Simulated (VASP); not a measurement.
# MgMnAl4O8 (F-43m) in VASP: single point with PBEsol+U

Aim: the single point of MgMnAl4O8 with PBEsol+U.

Program: VASP 6.6.1. These are calculated values, not measurements. Logs are shortened: lines on timing, memory, paths and dates and some standing lists are left out, and cuts for length are marked.

**1. The cell of the first run**

Symmetry: F-43m, No. 216, cubic system. Conventional cell: a = 8.081 Å, b = 8.081 Å, c = 8.081 Å, α = 90.00°, β = 90.00°, γ = 90.00°. Mn (site symmetry -43m) has 4 O at 1.97 Å within 2.6 Å. Mg (site symmetry -43m) has 4 O at 1.94 Å within 2.6 Å. Al (site symmetry 3m) has 6 O at 1.90 to 1.91 Å within 2.5 Å. O (site symmetry 3m) has 3 Al at 1.91 Å and 1 Mg at 1.94 Å and 3 O at 2.55 Å within 2.6 Å. Within 2.5 Å of O (site symmetry 3m) lie 3 Al at 1.90 Å and 1 Mn at 1.97 Å and 3 O at 2.49 Å.

**2. Single point, PBEsol+U, collinear spin, ferromagnetic start**

INCAR

```
PREC = Accurate ; ENCUT = 600
EDIFF = 1E-6 ; ISMEAR = 0
SIGMA = 0.05 ; LREAL = False
LASPH = True ; NELM = 200
ALGO = Normal ; ISIF = 2
LWAVE = False ; LCHARG = True
ISPIN = 2 ; MAGMOM = 5 0 0 0 0 0 0 0 0 0 0 0 0 0
LORBIT = 11 ; LMAXMIX = 4
LDAU = True ; LDAUTYPE = 2
LDAUL = 2 -1 -1 -1 ; LDAUU = 3.5 0 0 0
LDAUJ = 0 0 0 0 ; LDAUPRINT = 1
GGA = PS ; LELF = True
LVHAR = True ; NBANDS = 54
GGA_COMPAT = False
```

KPOINTS

```
regular mesh
0
Gamma
  4 4 4
```

POSCAR

```
MgMnAl4O8
1.0
    0.0000000000      4.0403000000      4.0403000000
    4.0403000000      0.0000000000      4.0403000000
    4.0403000000      4.0403000000      0.0000000000
Mn Mg Al O
1 1 4 8
Direct
    0.0000000000      0.0000000000      0.0000000000
    0.2500000000      0.2500000000      0.2500000000
    0.6246159272      0.6246159272      0.6246159272
    0.1261522185      0.6246159272      0.6246159272
    0.6246159272      0.6246159272      0.1261522185
    0.6246159272      0.1261522185      0.6246159272
    0.3884307600      0.3884307600      0.3884307600
    0.4227096638      0.8590967787      0.8590967787
    0.3884307600      0.3884307600      0.8347077200
    0.8590967787      0.4227096638      0.8590967787
    0.8347077200      0.3884307600      0.3884307600
    0.8590967787      0.8590967787      0.8590967787
    0.3884307600      0.8347077200      0.3884307600
    0.8590967787      0.8590967787      0.4227096638
```

Potentials or basis: VASP PAW PBE potentials, release 64 (Mn_pv, Mg, Al, O).

Run with:

```console
$ cat potpaw_PBE.64/Mn_pv/POTCAR potpaw_PBE.64/Mg/POTCAR potpaw_PBE.64/Al/POTCAR potpaw_PBE.64/O/POTCAR > POTCAR
$ mpirun -np 1 vasp_std > vasp.out
```

OUTCAR:

```text
PREC = Accurate
   ENCUT = 600
   EDIFF = 1E-6
   ISMEAR = 0
   LREAL = False
   LASPH = True
   NELM = 200
   ISIF = 2
   ISPIN = 2
   LORBIT = 11
   GGA = PS

 ion  position               nearest neighbor table
   1  0.000  0.000  0.000-   8 1.97  10 1.97  14 1.97  12 1.97
   2  0.250  0.250  0.250-   7 1.94   9 1.94  11 1.94  13 1.94   4 3.35   6 3.35   4 3.35   5 3.35
                             5 3.35   6 3.35   3 3.35   3 3.35   3 3.35   5 3.35   6 3.35   4 3.35
   3  0.625  0.625  0.625-   8 1.90  10 1.90  14 1.90  11 1.91  13 1.91   9 1.91   4 2.85   5 2.85
                             6 2.85   4 2.87   6 2.87   5 2.87   2 3.35   2 3.35   2 3.35
   4  0.126  0.625  0.625-  12 1.90  14 1.90  10 1.90  13 1.91   9 1.91   7 1.91   3 2.85   5 2.85
                             6 2.85   6 2.87   5 2.87   3 2.87   2 3.35   2 3.35   2 3.35
   5  0.625  0.625  0.126-  12 1.90  10 1.90   8 1.90  11 1.91  13 1.91   7 1.91   3 2.85   4 2.85
                             6 2.85   6 2.87   4 2.87   3 2.87   2 3.35   2 3.35   2 3.35
   6  0.625  0.126  0.625-  12 1.90  14 1.90   8 1.90   9 1.91  11 1.91   7 1.91   3 2.85   4 2.85
                             5 2.85   4 2.87   5 2.87   3 2.87   2 3.35   2 3.35   2 3.35
   7  0.388  0.388  0.388-   4 1.91   6 1.91   5 1.91   2 1.94
   8  0.423  0.859  0.859-   3 1.90   5 1.90   6 1.90   1 1.97
   9  0.388  0.388  0.835-   4 1.91   6 1.91   3 1.91   2 1.94
  10  0.859  0.423  0.859-   3 1.90   5 1.90   4 1.90   1 1.97
  11  0.835  0.388  0.388-   5 1.91   6 1.91   3 1.91   2 1.94
  12  0.859  0.859  0.859-   4 1.90   6 1.90   5 1.90   1 1.97
  13  0.388  0.835  0.388-   4 1.91   5 1.91   3 1.91   2 1.94
  14  0.859  0.859  0.423-   3 1.90   4 1.90   6 1.90   1 1.97

  LATTYP: Found a face centered cubic cell.
 ALAT       =     8.0806000000

  Lattice vectors:

 A1 = (   0.0000000000,   4.0403000000,   4.0403000000)
 A2 = (   4.0403000000,   0.0000000000,   4.0403000000)
 A3 = (   4.0403000000,   4.0403000000,   0.0000000000)

Analysis of symmetry for initial positions (statically):
=====================================================================
 Subroutine PRICEL returns:
 Original cell was already a primitive cell.

 Routine SETGRP: Setting up the symmetry group for a
 face centered cubic supercell.

 Subroutine GETGRP returns: Found 24 space group operations
 (whereof 24 operations were pure point group operations)
 out of a pool of 48 trial point group operations.

The static configuration has the point symmetry T_d .

Analysis of symmetry for dynamics (positions and initial velocities):
=====================================================================
 Subroutine PRICEL returns:
 Original cell was already a primitive cell.

 Routine SETGRP: Setting up the symmetry group for a
 face centered cubic supercell.

 Subroutine GETGRP returns: Found 24 space group operations
 (whereof 24 operations were pure point group operations)
 out of a pool of 48 trial point group operations.

The dynamic configuration has the point symmetry T_d .

Analysis of structural, dynamic, and magnetic symmetry:
=====================================================================
 Subroutine PRICEL returns:
 Original cell was already a primitive cell.

 Routine SETGRP: Setting up the symmetry group for a
 face centered cubic supercell.

 Subroutine GETGRP returns: Found 24 space group operations
 (whereof 24 operations were pure point group operations)
 out of a pool of 48 trial point group operations.

The overall configuration has the point symmetry T_d .

 Subroutine INISYM returns: Found 24 space group operations
 (whereof 24 operations are pure point group operations),
 and found     1 'primitive' translations

----------------------------------------------------------------------------------------

                                     Primitive cell

  volume of cell :     131.9079

[... 161 lines left out ...]
  o =  0.0263  v =  0.0000  0.0000  0.0000  0.0000  0.0000  0.0000 -0.0000  0.0202  0.0000  0.9998      0.0000  0.0000  0.0000  0.0000  0.0000  0.0000  0.0000  0.0000  0.0000  0.0000
  o =  0.0829  v =  0.0000  0.0000  0.0000  0.0000  0.0000  0.0000  1.0000  0.0000  0.0001  0.0000      0.0000  0.0000  0.0000  0.0000  0.0000  0.0000  0.0000  0.0000  0.0000  0.0000
  o =  0.0829  v =  0.0000  0.0000  0.0000  0.0000  0.0000  1.0000  0.0000  0.0000  0.0000  0.0000      0.0000  0.0000  0.0000  0.0000  0.0000  0.0000  0.0000  0.0000  0.0000  0.0000
  o =  0.0829  v =  0.0000  0.0000  0.0000  0.0000  0.0000  0.0000  0.0001 -0.0000 -1.0000  0.0000      0.0000  0.0000  0.0000  0.0000  0.0000  0.0000  0.0000  0.0000  0.0000  0.0000
  o =  0.9433  v =  0.0000  0.0000  0.2391 -0.0000  0.9710  0.0000  0.0000  0.0000  0.0000  0.0000      0.0000  0.0000  0.0000  0.0000  0.0000  0.0000  0.0000  0.0000  0.0000  0.0000
  o =  0.9433  v =  0.0000 -0.0000  0.9710 -0.0000 -0.2391  0.0000  0.0000  0.0000  0.0000  0.0000      0.0000  0.0000  0.0000  0.0000  0.0000  0.0000  0.0000  0.0000  0.0000  0.0000
  o =  0.9470  v =  0.0000 -0.0358 -0.0000 -0.9994 -0.0000  0.0000  0.0000  0.0000  0.0000  0.0000      0.0000  0.0000  0.0000  0.0000  0.0000  0.0000  0.0000  0.0000  0.0000  0.0000
  o =  0.9470  v =  1.0000  0.0000  0.0000  0.0000  0.0000  0.0000  0.0000  0.0000  0.0000  0.0000      0.0000  0.0000  0.0000  0.0000  0.0000  0.0000  0.0000  0.0000  0.0000  0.0000
  o =  0.9470  v =  0.0000 -0.9994 -0.0000  0.0358  0.0000  0.0000  0.0000  0.0000  0.0000  0.0000      0.0000  0.0000  0.0000  0.0000  0.0000  0.0000  0.0000  0.0000  0.0000  0.0000

 number of electron      75.0000002 magnetization       4.9999996

 Free energy of the ion-electron system (eV)
  ---------------------------------------------------
  ext. energy  EPLUGINS =         0.00000000
  ---------------------------------------------------
  free energy    TOTEN  =      -107.92730417 eV

  energy without entropy =     -107.92730417  energy(sigma->0) =     -107.92730417

 E-fermi :   6.6345     XC(G=0): -11.4901

 val. band max:        6.3104135218   @ k =   0.0000   0.0000   0.0000
 cond. band min:       9.5557983265   @ k =   0.0000   0.0000   0.0000
 fundamental gap:      3.2453848047
 Fermi energy:         6.6344573486

 spin component 1

 k-point     1 :       0.0000    0.0000    0.0000
  band No.  band energies     occupation
      1     -42.0960      1.00000
      2     -42.0960      1.00000
      3     -42.0960      1.00000
      4     -13.9877      1.00000
      5     -12.4418      1.00000
      6     -11.8432      1.00000
[... 405 lines left out ...]
     48      16.3222      0.00000
     49      16.7291      0.00000
 Fermi energy:         6.6344573486

 spin component 2

 k-point     1 :       0.0000    0.0000    0.0000
  band No.  band energies     occupation
      1     -37.3385      1.00000
      2     -37.3385      1.00000
      3     -37.3385      1.00000
      4     -13.9357      1.00000
      5     -12.3995      1.00000
      6     -11.7696      1.00000
[... 405 lines left out ...]
     48      16.6022      0.00000
     49      16.8651      0.00000
 [bands above 49 left out]

------------------------ aborting loop because EDIFF is reached ----------------------------------------

  FORCE on cell =-STRESS in cart. coord.  units (eV):
  Direction    XX          YY          ZZ          XY          YZ          ZX
  --------------------------------------------------------------------------------------
  -------------------------------------------------------------------------------------
  Total        5.0558068      5.0558068      5.0558068     -0.0000000      0.0000000     -0.0000000
  in kB       61.4087440     61.4087440     61.4087440     -0.0000000      0.0000000     -0.0000000
  external PRESSURE =      61.4087440 kB  Pullay stress =       0.0000000 kB

 VOLUME and BASIS-vectors are now :
 -----------------------------------------------------------------------------
  energy-cutoff  :      600.00
  volume of cell :      131.91
      direct lattice vectors                 reciprocal lattice vectors
     0.000000000  4.040300000  4.040300000    -0.123753187  0.123753187  0.123753187
     4.040300000  0.000000000  4.040300000     0.123753187 -0.123753187  0.123753187
     4.040300000  4.040300000  0.000000000     0.123753187  0.123753187 -0.123753187

 POSITION                                       TOTAL-FORCE (eV/Angst)
 -----------------------------------------------------------------------------------
      0.00000      0.00000      0.00000         0.000000     -0.000000      0.000000
      2.02015      2.02015      2.02015         0.000000     -0.000000      0.000000
      5.04727      5.04727      5.04727         0.037674      0.037674      0.037674
      5.04727      3.03333      3.03333         0.037674     -0.037674     -0.037674
      3.03333      3.03333      5.04727        -0.037674     -0.037674      0.037674
      3.03333      5.04727      3.03333        -0.037674      0.037674     -0.037674
      3.13875      3.13875      3.13875         0.002239      0.002239      0.002239
      6.94202      5.17888      5.17888        -0.005271      0.005271      0.005271
      4.94185      4.94185      3.13875        -0.002239     -0.002239      0.002239
      5.17888      6.94202      5.17888         0.005271     -0.005271      0.005271
      3.13875      4.94185      4.94185         0.002239     -0.002239     -0.002239
      6.94202      6.94202      6.94202        -0.005271     -0.005271     -0.005271
      4.94185      3.13875      4.94185        -0.002239      0.002239     -0.002239
      5.17888      5.17888      6.94202         0.005271      0.005271     -0.005271
 -----------------------------------------------------------------------------------
    total drift:                                0.000002      0.000002      0.000002

  FREE ENERGIE OF THE ION-ELECTRON SYSTEM (eV)
  ---------------------------------------------------
  free  energy   TOTEN  =      -107.9273041661 eV

  energy  without entropy=     -107.9273041661  energy(sigma->0) =     -107.92730417

 total charge

# of ion       s       p       d       tot
------------------------------------------
    1        0.267   6.289   5.004  11.560
    2        0.171   0.201   0.086   0.457
    3        0.314   0.408   0.000   0.722
    4        0.314   0.408   0.000   0.722
    5        0.314   0.408   0.000   0.722
    6        0.314   0.408   0.000   0.722
    7        1.540   3.608   0.000   5.148
    8        1.541   3.609   0.000   5.150
    9        1.540   3.608   0.000   5.148
   10        1.541   3.609   0.000   5.150
   11        1.540   3.608   0.000   5.148
   12        1.541   3.609   0.000   5.150
   13        1.540   3.608   0.000   5.148
   14        1.541   3.609   0.000   5.150
--------------------------------------------------
tot         14.020  36.989   5.090  56.099

 magnetization (x)

# of ion       s       p       d       tot
------------------------------------------
    1        0.026   0.068   4.417   4.510
    2       -0.000   0.000   0.000   0.000
    3        0.002   0.002   0.000   0.005
    4        0.002   0.002   0.000   0.005
    5        0.002   0.002   0.000   0.005
    6        0.002   0.002   0.000   0.005
    7        0.000   0.002   0.000   0.002
    8        0.002   0.029   0.000   0.031
    9        0.000   0.002   0.000   0.002
   10        0.002   0.029   0.000   0.031
   11        0.000   0.002   0.000   0.002
   12        0.002   0.029   0.000   0.031
   13        0.000   0.002   0.000   0.002
   14        0.002   0.029   0.000   0.031
--------------------------------------------------
tot          0.044   0.199   4.417   4.660
```

It took 6.4 min on 1 thread of Oxide Virtual Turin-like, shared host; peak memory 0.43 GiB.

Results:

```yaml
Free_energy: -107.9273 eV
Pressure: 6.1 GPa
Largest_force: 0.065 eV/Å
Band_gap_on_the_k_mesh: 3.25 eV
Net_moment: 5.00 μB per cell
Site_moments: Mn +4.51; Mg +0.00; Al +0.01; O +0.00, +0.03 (each value once) μB
Valence_electrons_inside_the_program's_atomic_spheres: Mn 11.56; Mg 0.46; Al 0.72; O 5.15
```

Forces on the atoms (eV/Å):
```
Mn   0.000  0.000  0.000
Mg   0.000  0.000  0.000
Al   0.038  0.038  0.038
Al   0.038 -0.038 -0.038
Al  -0.038 -0.038  0.038
Al  -0.038  0.038 -0.038
O    0.002  0.002  0.002
O   -0.005  0.005  0.005
O   -0.002 -0.002  0.002
O    0.005 -0.005  0.005
O    0.002 -0.002 -0.002
O   -0.005 -0.005 -0.005
O   -0.002  0.002 -0.002
O    0.005  0.005 -0.005
```

Levels at points of the mesh, in eV from the valence-band top:
Spin up:
```tsv
k point	band 36	band 37	band 38	band 39	band 40	band 41	band 42	band 43	band 44	band 45
(0.00, 0.00, 0.00)	-1.73	-1.73	0.00	0.00	0.00	3.25	6.67	6.67	6.67	7.08
(0.50, 0.00, 0.00)	-1.42	-1.42	-1.15	-0.10	-0.10	5.37	5.84	7.59	7.67	7.67
(0.50, 0.50, 0.00)	-1.75	-1.13	-1.08	-0.28	-0.28	5.99	6.53	7.72	7.72	8.57
```
Spin down:
| k point | band 31 | band 32 | band 33 | band 34 | band 35 | band 36 | band 37 | band 38 | band 39 | band 40 |
| --- | --- | --- | --- | --- | --- | --- | --- | --- | --- | --- |
| (0.00, 0.00, 0.00) | -2.26 | -2.26 | -1.96 | -1.96 | -1.96 | 3.55 | 4.81 | 4.81 | 4.81 | 4.84 |
| (0.50, 0.00, 0.00) | -2.61 | -2.34 | -2.34 | -1.99 | -1.99 | 4.71 | 4.95 | 4.95 | 5.20 | 5.20 |
| (0.50, 0.50, 0.00) | -2.70 | -2.45 | -2.42 | -2.07 | -2.07 | 4.89 | 4.92 | 5.14 | 5.14 | 5.20 |

Eigenvalues of the final occupation matrices:
| site | spin | trace | eigenvalues |
| --- | --- | --- | --- |
| site 1 d | 1 | 4.73 | 0.94 0.94 0.95 0.95 0.95 |
| site 1 d | 2 | 0.30 | 0.03 0.03 0.08 0.08 0.08 |

Caveat: the cell stands under pressure; the PAW data sets were made with another functional, which shifts forces and pressure a little; a cell with one magnetic atom can't hold antiferromagnetic order, which such compounds often take. The state reached can hang on the start; a lower one may exist.
